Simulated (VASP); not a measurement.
# Mn (Im-3m) in VASP: single point with PBEsol

Aim: the single point of Mn with PBEsol.

Everything below comes from runs of VASP 6.6.1. Logs are shortened: lines on timing, memory, paths and dates and some standing lists are left out, and cuts for length are marked.

## 1. The cell of the first run

The structure is cubic, space group Im-3m (No. 229). Conventional cell: a = 2.751 Å, b = 2.751 Å, c = 2.751 Å, α = 90.00°, β = 90.00°, γ = 90.00°. Within 3.1 Å of Mn (site symmetry m-3m) lie 14 Mn at 2.38 to 2.75 Å.

## 2. Single point, PBEsol

The input, INCAR:

```
ALGO     = Normal         # electronic algorithm
EDIFF    = 1E-6           # SCF threshold, eV
ENCUT    = 500            # plane-wave cutoff, eV
GGA      = PS             # functional
GGA_COMPAT= F            
ISIF     = 2              # what is computed and relaxed
ISMEAR   = -1             # smearing method
LASPH    = T              # aspherical terms in the spheres
LCHARG   = F              # write CHGCAR
LREAL    = F              # projectors in reciprocal space
LWAVE    = F              # write WAVECAR
NBANDS   = 12             # bands
NELM     = 120            # most SCF steps
PREC     = Accurate       # precision mode
SIGMA    = 0.13605693000000002 # smearing width, eV
```

The input, KPOINTS:

```
k-points
0
Gamma
  17 17 17
```

The input, POSCAR:

```
Mn
1.0
   -1.3754213585      1.3754213585      1.3754213585
    1.3754213585     -1.3754213585      1.3754213585
    1.3754213585      1.3754213585     -1.3754213585
Mn
1
Direct
    0.0000000000      0.0000000000      0.0000000000
```

Potentials or basis: VASP PAW PBE potentials, release 64 (Mn_pv).

Command:

```
cat potpaw_PBE.64/Mn_pv/POTCAR > POTCAR
mpirun -np 1 vasp_std > vasp.out
```

OUTCAR:

```text
EDIFF = 1E-6
   ENCUT = 500
   GGA = PS
   ISIF = 2
   ISMEAR = -1
   LASPH = T
   LREAL = F
   NELM = 120
   PREC = Accurate

 ion  position               nearest neighbor table
   1  0.000  0.000  0.000-

  LATTYP: Found a body centered cubic cell.
 ALAT       =     2.7508427170

  Lattice vectors:

 A1 = (  -1.3754213585,   1.3754213585,   1.3754213585)
 A2 = (   1.3754213585,  -1.3754213585,   1.3754213585)
 A3 = (   1.3754213585,   1.3754213585,  -1.3754213585)

Analysis of symmetry for initial positions (statically):
=====================================================================
 Subroutine PRICEL returns:
 Original cell was already a primitive cell.

 Routine SETGRP: Setting up the symmetry group for a
 body centered cubic supercell.

 Subroutine GETGRP returns: Found 48 space group operations
 (whereof 48 operations were pure point group operations)
 out of a pool of 48 trial point group operations.

The static configuration has the point symmetry O_h .

Analysis of symmetry for dynamics (positions and initial velocities):
=====================================================================
 Subroutine PRICEL returns:
 Original cell was already a primitive cell.

 Routine SETGRP: Setting up the symmetry group for a
 body centered cubic supercell.

 Subroutine GETGRP returns: Found 48 space group operations
 (whereof 48 operations were pure point group operations)
 out of a pool of 48 trial point group operations.

The dynamic configuration has the point symmetry O_h .

 Subroutine INISYM returns: Found 48 space group operations
 (whereof 48 operations are pure point group operations),
 and found     1 'primitive' translations

----------------------------------------------------------------------------------------

                                     Primitive cell

  volume of cell :      10.4080

  direct lattice vectors                    reciprocal lattice vectors
    -1.375421358  1.375421358  1.375421358     0.000000000  0.363524964  0.363524964
     1.375421358 -1.375421358  1.375421358     0.363524964  0.000000000  0.363524964
     1.375421358  1.375421358 -1.375421358     0.363524964  0.363524964  0.000000000

  length of vectors
     2.382299675  2.382299675  2.382299675     0.514101935  0.514101935  0.514101935

  position of ions in fractional coordinates (direct lattice)
     0.000000000  0.000000000  0.000000000

  ion indices of the primitive-cell ions
   primitive index   ion index
                 1           1

----------------------------------------------------------------------------------------

 KPOINTS: k-points

Automatic generation of k-mesh.
 Grid dimensions read from file:
 generate k-points for:   17   17   17

 Generating k-lattice:

  Cartesian coordinates                     Fractional coordinates (reciprocal lattice)
     0.000000000  0.021383821  0.021383821     0.058823529  0.000000000  0.000000000
     0.021383821  0.000000000  0.021383821     0.000000000  0.058823529  0.000000000
     0.021383821  0.021383821  0.000000000     0.000000000  0.000000000  0.058823529

  Length of vectors
     0.030241290  0.030241290  0.030241290

  Shift w.r.t. Gamma in fractional coordinates (k-lattice)
     0.000000000  0.000000000  0.000000000

 Subroutine IBZKPT returns following result:
 ===========================================

 Found    165 irreducible k-points:

 Following reciprocal coordinates:
            Coordinates               Weight
  0.000000  0.000000  0.000000      1.000000
  0.058824  0.000000  0.000000     12.000000
  0.117647  0.000000  0.000000     12.000000
  0.176471  0.000000  0.000000     12.000000
  0.235294  0.000000  0.000000     12.000000
  0.294118  0.000000  0.000000     12.000000
[... 16 lines left out ...]
  0.411765  0.117647  0.000000     48.000000
  0.176471  0.176471  0.000000     24.000000
 [... further k-points ...]
   k-points           NKPTS =    165   k-points in BZ     NKDIM =    165   number of bands    NBANDS=     12
   number of dos      NEDOS =    301   number of ions     NIONS =      1
   total plane-waves  NPLWV =   5832
   dimension x,y,z NGX =    18 NGY =   18 NGZ =   18
   dimension x,y,z NGXF=    36 NGYF=   36 NGZF=   36
   ions per type =               1
   NGX,Y,Z   is equivalent  to a cutoff of  12.56, 12.56, 12.56 a.u.
   NGXF,Y,Z  is equivalent  to a cutoff of  25.12, 25.12, 25.12 a.u.
 SYSTEM =  unknown system
   PREC   = accura    normal or accurate (medium, high low for compatibility)
   ISTART =      0    job   : 0-new  1-cont  2-samecut
   ICHARG =      2    charge: 1-file 2-atom 10-const
   ISPIN  =      1    spin polarized calculation?
   LNONCOLLINEAR =      F non collinear calculations
   LSORBIT =      F    spin-orbit coupling
   LASPH  =      T    aspherical Exc in radial PAW
   ENCUT  =  500.0 eV  36.75 Ry    6.06 a.u.   4.34  4.34  4.34*2*pi/ulx,y,z
   NELM   =    120;   NELMIN=  2; NELMDL= -5     # of ELM steps
   EDIFF  = 0.1E-05   stopping-criterion for ELM
   LREAL  =      F    real-space projection
   EDIFFG = 0.1E-04   stopping-criterion for IOM
   NSW    =      0    number of steps for IOM
   IBRION =     -1    ionic relax: 0-MD 1-quasi-New 2-CG
   NFREE  =      0    steps in history (QN), initial steepest desc. (CG)
   ISIF   =      2    stress and relaxation
   ISYM   =      2    0-nonsym 1-usesym 2-fastsym
   POTIM  = 0.5000    time-step for ionic-motion
   TEBEG  =    0.0;   TEEND  =   0.0 temperature during run
   PSTRESS=    0.0 pullay stress
   NELECT =      13.0000    total number of electrons
   NUPDOWN=      -1.0000    fix difference up-down
   EMIN   =  10.00;   EMAX   =-10.00  energy-range for DOS
   EFERMI =   0.00;   METHOD = LEGACY
   ISMEAR =    -1;   SIGMA  =   0.14  broadening in eV -4-tet -1-fermi 0-gaus
   EFERMI_NEDOS =   21; number of points for ismear=-14 and -15
   IALGO  =     38    algorithm
   IMIX   =      4    mixing-type and parameters
     AMIX     =   0.40;   BMIX     =  1.00
     AMIX_MAG =   1.60;   BMIX_MAG =  1.00
  volume/ion in A,a.u.               =      10.41        70.24
  Fermi-wavevector in a.u.,A,eV,Ry     =   1.763059  3.331698 42.292039  3.108377
  Thomas-Fermi vector in A             =   2.831309
   LORBIT       =      0    0 simple, 1 ext, 2 COOP (PROOUT), +10 PAW based schemes
   GGA     = PS    functional components
   LHFCALC =     F    Hartree Fock is set to
   AEXX    =    0.0000 exact exchange contribution
   IVDW    =     0    specifies the selected vdW correction
   LEPSILON=     F    determine dielectric tensor
   LRPA    =     F    only Hartree local field effects (RPA)
 non-spin polarized calculation
  energy-cutoff  :      500.00
  volume of cell :       10.41
 maximum number of plane-waves:       273
 NGX is ok and might be reduce to    18
   NGX =  9   NGY =  9   NGZ =  9

 number of electron      12.9999978 magnetization

 Free energy of the ion-electron system (eV)
  ---------------------------------------------------
  ext. energy  EPLUGINS =         0.00000000
  ---------------------------------------------------
  free energy    TOTEN  =        -9.65116827 eV

  energy without entropy =       -9.52897926  energy(sigma->0) =       -9.59007376

 E-fermi :  11.1437     XC(G=0): -14.3880

 val. band max:       11.1388952803   @ k =   0.2353   0.0588  -0.0000
 cond. band min:      11.1585336853   @ k =  -0.3529   0.4706   0.0588
 fundamental gap:      0.0196384050
 Fermi energy:        11.1436854278

 k-point     1 :       0.0000    0.0000    0.0000
  band No.  band energies     occupation
      1     -36.6785      2.00000
      2     -36.6785      2.00000
      3     -36.6785      2.00000
      4       2.3205      2.00000
      5       9.4988      1.99999
      6       9.4988      1.99999
      7       9.4988      1.99999
      8      11.4943      0.14127
      9      11.4943      0.14126
     10      35.1364      0.00000
     11      35.1364      0.00000
     12      35.1364      0.00000

 k-point     2 :       0.0588    0.0000    0.0000
  band No.  band energies     occupation
      1     -36.7085      2.00000
      2     -36.6878      2.00000
      3     -36.6786      2.00000
      4       2.4803      2.00000
      5       9.4411      1.99999
      6       9.4905      1.99999
      7       9.6020      1.99998
      8      11.4311      0.21577
      9      11.4986      0.13722
     10      34.6593      0.00000
     11      35.0662      0.00000
     12      35.2203      0.00000

 k-point     3 :       0.1176    0.0000    0.0000
  band No.  band energies     occupation
      1     -36.7944      2.00000
      2     -36.7146      2.00000
      3     -36.6792      2.00000
      4       2.9453      2.00000
      5       9.2786      2.00000
      6       9.4479      1.99999
      7       9.9039      1.99978
      8      11.2875      0.51588
      9      11.5130      0.12425
     10      33.3567      0.00000
     11      34.7173      0.00000
     12      35.4497      0.00000
[... 286 lines left out ...]
 k-point    23 :       0.4118    0.1176    0.0000
  band No.  band energies     occupation
      1     -37.4906      2.00000
      2     -36.9842      2.00000
      3     -36.7234      2.00000
      4       6.3272      2.00000
      5       8.0367      2.00000
      6      10.2413      1.99737
      7      11.4462      0.19536
      8      12.1863      0.00094
      9      14.5816      0.00000
     10      20.9910      0.00000
     11      28.0417      0.00000
     12      32.0143      0.00000

 k-point    24 :       0.1765    0.1765    0.0000
  band No.  band energies     occupation
      1     -37.2238      2.00000
      2     -36.8565      2.00000
      3     -36.7338      2.00000
      4       5.7421      2.00000
      5       8.5388      2.00000
      6       8.7295      2.00000
      7      11.0221      1.41914
      8      11.7901      0.01713
      9      12.2741      0.00049
     10      27.9044      0.00000
     11      28.9580      0.00000
     12      34.8580      0.00000

 [... further k-points ...]

------------------------ aborting loop because EDIFF is reached ----------------------------------------

  FORCE on cell =-STRESS in cart. coord.  units (eV):
  Direction    XX          YY          ZZ          XY          YZ          ZX
  --------------------------------------------------------------------------------------
  -------------------------------------------------------------------------------------
  Total        0.0284654      0.0284654      0.0284654      0.0000000      0.0000000      0.0000000
  in kB        4.3818738      4.3818738      4.3818738      0.0000000      0.0000000      0.0000000
  external PRESSURE =       4.3818738 kB  Pullay stress =       0.0000000 kB

 VOLUME and BASIS-vectors are now :
 -----------------------------------------------------------------------------
  energy-cutoff  :      500.00
  volume of cell :       10.41
      direct lattice vectors                 reciprocal lattice vectors
    -1.375421358  1.375421358  1.375421358     0.000000000  0.363524964  0.363524964
     1.375421358 -1.375421358  1.375421358     0.363524964  0.000000000  0.363524964
     1.375421358  1.375421358 -1.375421358     0.363524964  0.363524964  0.000000000

 POSITION                                       TOTAL-FORCE (eV/Angst)
 -----------------------------------------------------------------------------------
      0.00000      0.00000      0.00000         0.000000      0.000000      0.000000
 -----------------------------------------------------------------------------------
    total drift:                                0.000000      0.000000      0.000000

  FREE ENERGIE OF THE ION-ELECTRON SYSTEM (eV)
  ---------------------------------------------------
  free  energy   TOTEN  =        -9.6511682708 eV

  energy  without entropy=       -9.5289792555  energy(sigma->0) =       -9.59007376
```

Wall time 9.7 s (1 thread of Intel Xeon 6975P-C, shared host); peak memory 0.13 GiB.

Results:

```yaml
Free_energy: -9.6512 eV
Pressure: 0.4 GPa
```

Caveat: the PAW data sets were made with another functional, which shifts forces and pressure a little; the run has no spin polarisation. Spin polarisation is off, so any magnetic state and its effect on volume and gap are missing.
